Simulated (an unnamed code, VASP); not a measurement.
## Two plane-wave programs on ZnS

```xyz
4
Lattice="3.8456 0.0000 0.0000 -1.9228 3.3303 0.0000 0.0000 0.0000 6.3071" Properties=species:S:1:pos:R:3 pbc="T T T"
Zn    1.9228    1.1101    4.0707
Zn    0.0000    2.2202    0.9172
S     1.9228    1.1101    0.1253
S     0.0000    2.2202    3.2789
```

Alike in both runs: task single point; functional HSE06; k mesh 6 × 6 × 4; occupations gaussian, width 0.02 eV; no spin polarisation.

|  | VASP | unnamed code |
| --- | --- | --- |
| version | VASP 6.6.1 | unnamed code |
| potentials or method | VASP PAW PBE potentials, release 64 (Zn, S) | scalar-relativistic, plane waves, PAW |
| plane-wave cutoff (eV) | 520 | 420 |
| valence electrons in the cell | 36 | 36 |

The unnamed code gave:

| Item | Value |
| --- | --- |
| gap on the k mesh at the Fermi level (eV) | 3.29 |
| least direct gap on the mesh (eV) | 3.29 |
| pressure (GPa) | -0.8 |
| traceless stress, the component that is largest in VASP (GPa) | -0.10 |
| rms of the force components (eV/Å) | 0.004 |

Q: What did VASP give for the same quantities?

A: gap on the k mesh at the Fermi level (eV): 3.28; least direct gap on the mesh (eV): 3.28; pressure (GPa): -0.7; traceless stress, the component that is largest in VASP (GPa): -0.09; rms of the force components (eV/Å): 0.003.

Atom by atom the forces differ by 0.000 eV/Å (rms over components). The functional is the same, so the differences come from potentials, cutoffs and numerics. The unnamed code's warnings: stress exchange threshold loose, stress scf threshold loose.

How long it took:

- unnamed code: 20 min of wall time on 1 thread of an Arm Neoverse V1, started by `dft run input.yaml --threads 1 --pin off --max-ram 2560MiB --backend cpu --events-out ev --progress --plain --runs-dir out`.

Each run was timed once on a host shared with other jobs, which can slow it. A time includes anything else that the run computed. The unnamed code was a development build.
